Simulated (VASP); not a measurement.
Here is a VASP 6.6.1 calculation.

Contents of INCAR:

```
ALGO     = Normal         # electronic algorithm
EDIFF    = 1E-6           # SCF threshold, eV
ENCUT    = 520            # plane-wave cutoff, eV
GGA      = PS             # functional
ISIF     = 2              # what is computed and relaxed
ISMEAR   = 0              # smearing method
LASPH    = T              # aspherical terms in the spheres
LCHARG   = F              # write CHGCAR
LREAL    = F              # projectors in reciprocal space
LWAVE    = F              # write WAVECAR
NBANDS   = 35             # bands
NELM     = 100            # most SCF steps
PREC     = Accurate       # precision mode
SIGMA    = 0.1            # smearing width, eV
```

KPOINTS

```
k-points
0
Gamma
  8 8 10
```

The input POSCAR:

```
PbO2
1.0
    4.9981688301      0.0000000000      0.0000000000
    0.0000000000      4.9981688301      0.0000000000
    0.0000000000      0.0000000000      3.4118055157
Pb O
2 4
Direct
    0.0000000000      0.0000000000      0.0000000000
    0.5000000000      0.5000000000      0.5000000000
    0.3076319544      0.3076319544      0.0000000000
    0.1923680456      0.8076319544      0.5000000000
    0.8076319544      0.1923680456      0.5000000000
    0.6923680456      0.6923680456      0.0000000000
```

Potentials or basis: VASP PAW PBE potentials, release 64 (Pb_d, O).

The run is started by

```bash
$ cat potpaw_PBE.64/Pb_d/POTCAR potpaw_PBE.64/O/POTCAR > POTCAR
$ mpirun -np 1 vasp_std > vasp.out
```

Q: Predict the largest force.

A: 0.010 eV/Å.

Q: What does it give for the pressure?

A: 0.2 GPa.

Q: What does it give for the band gap on the k mesh?

A: 0.05 eV (least direct gap 0.08 eV).

Forces on the atoms (eV/Å):
```
Pb   0.000  0.000  0.000
Pb   0.000  0.000  0.000
O   -0.007 -0.007  0.000
O    0.007 -0.007  0.000
O   -0.007  0.007  0.000
O    0.007  0.007  0.000
```

Caveat: the PAW data sets were made with another functional, which shifts forces and pressure a little; spin-orbit coupling is left out, which moves the levels of the heavy elements. A k mesh can miss the band edges.

Timing: the PBEsol single point behind this (6 atoms in its input) took 94 s on one MPI rank of Intel Xeon 6975P-C (Granite Rapids). The host was shared, so the time is rough.
